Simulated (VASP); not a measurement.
# BN (P6_3mc) in VASP: single point with PBEsol

Aim: the single point of BN with PBEsol.

Program: VASP 6.6.1. These are calculated values, not measurements. Logs are shortened: lines on timing, memory, paths and dates and some standing lists are left out, and cuts for length are marked.

## (1) The cell of the first run

The structure is hexagonal, space group P6_3mc (No. 186). The conventional cell has a = 2.550 Å, b = 2.550 Å, c = 4.210 Å, α = 90.00°, β = 90.00°, γ = 120.00°. Within 2.1 Å of B (site symmetry 3m) lie 4 N at 1.56 to 1.58 Å. Within 2.1 Å of N (site symmetry 3m) lie 4 B at 1.56 to 1.58 Å.

## (2) Single point, PBEsol

INCAR

```
PREC = Accurate ; ENCUT = 600
EDIFF = 1E-6 ; ISMEAR = 0
SIGMA = 0.01 ; LREAL = False
LASPH = True ; NELM = 120
ALGO = Normal ; ISIF = 2
LWAVE = False ; LCHARG = True
GGA = PS ; LELF = True
LVHAR = True ; NBANDS = 16
GGA_COMPAT = False
```

KPOINTS

```
Automatic mesh
0
Gamma
  9 9 6
```

POSCAR

```
BN
1.0
    2.5500000000      0.0000000000      0.0000000000
   -1.2750000000      2.2083647797      0.0000000000
    0.0000000000      0.0000000000      4.2100000000
B N
2 2
Direct
    0.3333333333      0.6666666667     -0.0002827120
    0.6666666667      0.3333333333      0.4997172880
    0.3333333333      0.6666666667      0.3742827120
    0.6666666667      0.3333333333      0.8742827120
```

Potentials or basis: VASP PAW PBE potentials, release 64 (B, N).

The run is started by

```console
> cat potpaw_PBE.64/B/POTCAR potpaw_PBE.64/N/POTCAR > POTCAR
> mpirun -np 1 vasp_std > vasp.out
```

OUTCAR:

```text
PREC = Accurate
   ENCUT = 600
   EDIFF = 1E-6
   ISMEAR = 0
   LREAL = False
   LASPH = True
   NELM = 120
   ISIF = 2
   GGA = PS

 ion  position               nearest neighbor table
   1  0.333  0.667  1.000-   4 1.56   4 1.56   4 1.56   3 1.58
   2  0.667  0.333  0.500-   3 1.56   3 1.56   3 1.56   4 1.58
   3  0.333  0.667  0.374-   2 1.56   2 1.56   2 1.56   1 1.58
   4  0.667  0.333  0.874-   1 1.56   1 1.56   1 1.56   2 1.58

  LATTYP: Found a hexagonal cell.
 ALAT       =     2.5500000000
 C/A-ratio  =     1.6509803922

  Lattice vectors:

 A1 = (   2.5500000000,   0.0000000000,   0.0000000000)
 A2 = (  -1.2750000000,   2.2083647797,   0.0000000000)
 A3 = (   0.0000000000,   0.0000000000,   4.2100000000)

Analysis of symmetry for initial positions (statically):
=====================================================================
 Subroutine PRICEL returns:
 Original cell was already a primitive cell.

 Routine SETGRP: Setting up the symmetry group for a
 hexagonal supercell.

 Subroutine GETGRP returns: Found 12 space group operations
 (whereof  6 operations were pure point group operations)
 out of a pool of 24 trial point group operations.

The static configuration has the point symmetry C_3v.
 The point group associated with its full space group is C_6v.

Analysis of symmetry for dynamics (positions and initial velocities):
=====================================================================
 Subroutine PRICEL returns:
 Original cell was already a primitive cell.

 Routine SETGRP: Setting up the symmetry group for a
 hexagonal supercell.

 Subroutine GETGRP returns: Found 12 space group operations
 (whereof  6 operations were pure point group operations)
 out of a pool of 24 trial point group operations.

The dynamic configuration has the point symmetry C_3v.
 The point group associated with its full space group is C_6v.

 Subroutine INISYM returns: Found 12 space group operations
 (whereof  6 operations are pure point group operations),
 and found     1 'primitive' translations

----------------------------------------------------------------------------------------

                                     Primitive cell

  volume of cell :      23.7079

  direct lattice vectors                    reciprocal lattice vectors
     2.550000000  0.000000000  0.000000000     0.392156863  0.226411870  0.000000000
    -1.275000000  2.208364780  0.000000000     0.000000000  0.452823741  0.000000000
     0.000000000  0.000000000  4.210000000     0.000000000  0.000000000  0.237529691

[... 90 lines left out ...]
   NSW    =      0    number of steps for IOM
   IBRION =     -1    ionic relax: 0-MD 1-quasi-New 2-CG
   NFREE  =      0    steps in history (QN), initial steepest desc. (CG)
   ISIF   =      2    stress and relaxation
   ISYM   =      2    0-nonsym 1-usesym 2-fastsym
   POTIM  = 0.5000    time-step for ionic-motion
   TEBEG  =    0.0;   TEEND  =   0.0 temperature during run
   PSTRESS=    0.0 pullay stress
   NELECT =      16.0000    total number of electrons
   NUPDOWN=      -1.0000    fix difference up-down
   EMIN   =  10.00;   EMAX   =-10.00  energy-range for DOS
   EFERMI =   0.00;   METHOD = LEGACY
   ISMEAR =     0;   SIGMA  =   0.01  broadening in eV -4-tet -1-fermi 0-gaus
   EFERMI_NEDOS =   21; number of points for ismear=-14 and -15
   IALGO  =     38    algorithm
   IMIX   =      4    mixing-type and parameters
     AMIX     =   0.40;   BMIX     =  1.00
     AMIX_MAG =   1.60;   BMIX_MAG =  1.00
  volume/ion in A,a.u.               =       5.93        40.00
  Fermi-wavevector in a.u.,A,eV,Ry     =   1.435987  2.713622 28.056005  2.062058
  Thomas-Fermi vector in A             =   2.555225
   LORBIT       =      0    0 simple, 1 ext, 2 COOP (PROOUT), +10 PAW based schemes
   GGA     = PS    functional components
   LHFCALC =     F    Hartree Fock is set to
   AEXX    =    0.0000 exact exchange contribution
   IVDW    =     0    specifies the selected vdW correction
   LEPSILON=     F    determine dielectric tensor
   LRPA    =     F    only Hartree local field effects (RPA)
 non-spin polarized calculation
 Gauss-broadening in eV      SIGMA  =   0.01
  energy-cutoff  :      600.00
  volume of cell :       23.71
 maximum number of plane-waves:       805
   NGX = 11   NGY = 11   NGZ = 17

 number of electron      16.0000003 magnetization

 Free energy of the ion-electron system (eV)
  ---------------------------------------------------
  ext. energy  EPLUGINS =         0.00000000
  ---------------------------------------------------
  free energy    TOTEN  =       -36.63211536 eV

  energy without entropy =      -36.63211536  energy(sigma->0) =      -36.63211536

 E-fermi :   7.6007     XC(G=0): -12.9901

 val. band max:        7.4765914820   @ k =   0.0000   0.0000   0.0000
 cond. band min:      12.4501860944   @ k =   0.3333   0.3333   0.0000
 fundamental gap:      4.9735946124
 Fermi energy:         7.6006807774

 k-point     1 :       0.0000    0.0000    0.0000
  band No.  band energies     occupation
      1     -12.9130      2.00000
      2      -8.7083      2.00000
      3      -3.4978      2.00000
      4       5.3342      2.00000
      5       5.3342      2.00000
      6       7.2105      2.00000
[... 433 lines left out ...]
      3      -1.6618      2.00000
      4      -0.3531      2.00000
      5      -0.3531      2.00000
      6       1.6058      2.00000
[... 8 lines left out ...]
     15      23.4418      0.00000
     16      23.4418      0.00000

 [... further k-points ...]

------------------------ aborting loop because EDIFF is reached ----------------------------------------

  FORCE on cell =-STRESS in cart. coord.  units (eV):
  Direction    XX          YY          ZZ          XY          YZ          ZX
  --------------------------------------------------------------------------------------
  -------------------------------------------------------------------------------------
  Total       -0.5288534     -0.5288534     -0.2687416      0.0000000      0.0000000      0.0000000
  in kB      -35.7398564    -35.7398564    -18.1615279      0.0000000      0.0000000      0.0000000
  external PRESSURE =     -29.8804136 kB  Pullay stress =       0.0000000 kB

 VOLUME and BASIS-vectors are now :
 -----------------------------------------------------------------------------
  energy-cutoff  :      600.00
  volume of cell :       23.71
      direct lattice vectors                 reciprocal lattice vectors
     2.550000000  0.000000000  0.000000000     0.392156863  0.226411870  0.000000000
    -1.275000000  2.208364780  0.000000000     0.000000000  0.452823741  0.000000000
     0.000000000  0.000000000  4.210000000     0.000000000  0.000000000  0.237529691

 POSITION                                       TOTAL-FORCE (eV/Angst)
 -----------------------------------------------------------------------------------
     -0.00000      1.47224      4.20881         0.000000     -0.000000      0.002962
      1.27500      0.73612      2.10381         0.000000      0.000000      0.002962
     -0.00000      1.47224      1.57573         0.000000      0.000000     -0.002962
      1.27500      0.73612      3.68073        -0.000000      0.000000     -0.002962
 -----------------------------------------------------------------------------------
    total drift:                               -0.000000     -0.000000     -0.000353

  FREE ENERGIE OF THE ION-ELECTRON SYSTEM (eV)
  ---------------------------------------------------
  free  energy   TOTEN  =       -36.6321153643 eV

  energy  without entropy=      -36.6321153643  energy(sigma->0) =      -36.63211536
```

OSZICAR:

```text
N       E                     dE             d eps       ncg     rms          rms(c)
DAV:   1     0.461123951751E+02    0.46112E+02   -0.92280E+03  1536   0.111E+03
DAV:   2    -0.356579797837E+02   -0.81770E+02   -0.75207E+02  2208   0.260E+02
DAV:   3    -0.385167988457E+02   -0.28588E+01   -0.28473E+01  1848   0.445E+01
DAV:   4    -0.385247833204E+02   -0.79845E-02   -0.79829E-02  1808   0.261E+00
DAV:   5    -0.385248050186E+02   -0.21698E-04   -0.21698E-04  1768   0.127E-01    0.922E+00
DAV:   6    -0.368296288846E+02    0.16952E+01   -0.20237E+00  1968   0.135E+01    0.443E+00
DAV:   7    -0.366728791516E+02    0.15675E+00   -0.29811E-01  1960   0.442E+00    0.265E+00
DAV:   8    -0.366332677580E+02    0.39611E-01   -0.49615E-02  1872   0.173E+00    0.246E-01
DAV:   9    -0.366320275676E+02    0.12402E-02   -0.20699E-03  1784   0.554E-01    0.125E-01
DAV:  10    -0.366321142978E+02   -0.86730E-04   -0.27206E-04  1840   0.139E-01    0.201E-02
DAV:  11    -0.366321149769E+02   -0.67905E-06   -0.19479E-05  1984   0.427E-02    0.111E-02
DAV:  12    -0.366321153643E+02   -0.38739E-06   -0.27156E-06  1648   0.167E-02
   1 F= -.36632115E+02 E0= -.36632115E+02  d E =-.310591E-71
```

stdout:

```text
POSCAR found type information on POSCAR B N
 POSCAR found :  2 types and       4 ions
 scaLAPACK will be used
 -----------------------------------------------------------------------------
|                                                                             |
|                                                                             |
|     You enforced a specific xc type in the INCAR file but a different       |
|     I HOPE YOU KNOW WHAT YOU ARE DOING!                                     |
|                                                                             |
 -----------------------------------------------------------------------------

 LDA part: xc-table for (Slater+PW92), standard interpolation
 POSCAR, INCAR and KPOINTS ok, starting setup
 FFT: planning ... GRIDC
 FFT: planning ... GRID_SOFT
 FFT: planning ... GRID
 WAVECAR not read
 entering main loop
```

It took 16 s on 1 thread of Intel Xeon 8481C, shared host; peak memory 0.14 GiB.

Results:

```
Free energy            : -36.6321 eV
Pressure               : -3.0 GPa
Band gap on the k mesh : 4.97 eV (least direct gap 8.16 eV)
```

Forces in eV/Å, atoms in the order of the input:
```
B    0.000  0.000  0.003
B    0.000  0.000  0.003
N    0.000  0.000 -0.003
N    0.000  0.000 -0.003
```

Caveat: the PAW data sets were made with another functional, which shifts forces and pressure a little. A k mesh can miss the band edges.
